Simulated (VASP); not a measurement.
Here is a VASP 6.6.1 calculation.

File POSCAR:

```
ScIn3
1.0
    4.4956941800      0.0000000000      0.0000000000
    0.0000000000      4.4956941800      0.0000000000
    0.0000000000      0.0000000000      4.4956941800
Sc In
1 3
Direct
    0.0000000000      0.0000000000      0.0000000000
    0.0000000000      0.5000000000      0.5000000000
    0.5000000000      0.5000000000      0.0000000000
    0.5000000000      0.0000000000      0.5000000000
```

The input INCAR.step1:

```
SYSTEM = ScIn3
PREC = Accurate
ENCUT = 440
ISMEAR = -1
SIGMA = 0.03
LREAL = .FALSE.
LASPH = .TRUE.
NELM = 120
NBANDS = 33
GGA = PE
ALGO = Normal
EDIFF = 1E-5
LWAVE = .TRUE.
LCHARG = .FALSE.
GGA_COMPAT = .FALSE.
```

INCAR.step2

```
SYSTEM = ScIn3
PREC = Accurate
ENCUT = 440
EDIFF = 1E-8
ISMEAR = -1
SIGMA = 0.03
LREAL = .FALSE.
LASPH = .TRUE.
NELM = 120
ALGO = Normal
ISIF = 2
LWAVE = .FALSE.
LCHARG = .FALSE.
METAGGA = R2SCAN
LMIXTAU = .TRUE.
LEFG = .TRUE.
NBANDS = 33
ISTART = 1
GGA_COMPAT = .FALSE.
```

The input KPOINTS:

```
Automatic mesh
0
G
  9 9 9
  0 0 0
```

Potentials or basis: VASP PAW PBE potentials, release 64 (Sc_sv, In_d).

Command:

```sh
$ cat potpaw_PBE.64/Sc_sv/POTCAR potpaw_PBE.64/In_d/POTCAR > POTCAR
$ cp INCAR.step1 INCAR
$ mpirun -np 1 vasp_std > vasp.out
$ cp INCAR.step2 INCAR
$ mpirun -np 1 vasp_std > vasp.out
```

(1) Predict the pressure.

(2) Estimate the band gap on the k mesh.

Answers

(1) 0.2 GPa.

(2) zero (bands 25 and 26 overlap by 3.34 eV).

Caveat: without QUAD_EFG the Cq values of the log hold for a quadrupole moment of 1 mb, not for the nuclei; the PAW data sets were made with another functional, which shifts forces and pressure a little; spin-orbit coupling is left out, which moves the levels of the heavy elements.

Timing: the VASP run behind this (4 atoms in its input) took 5 min of wall time on one MPI rank of Intel Xeon Platinum 8259CL (Skylake/Cascade Lake). The host was shared with other jobs, which can slow a run.
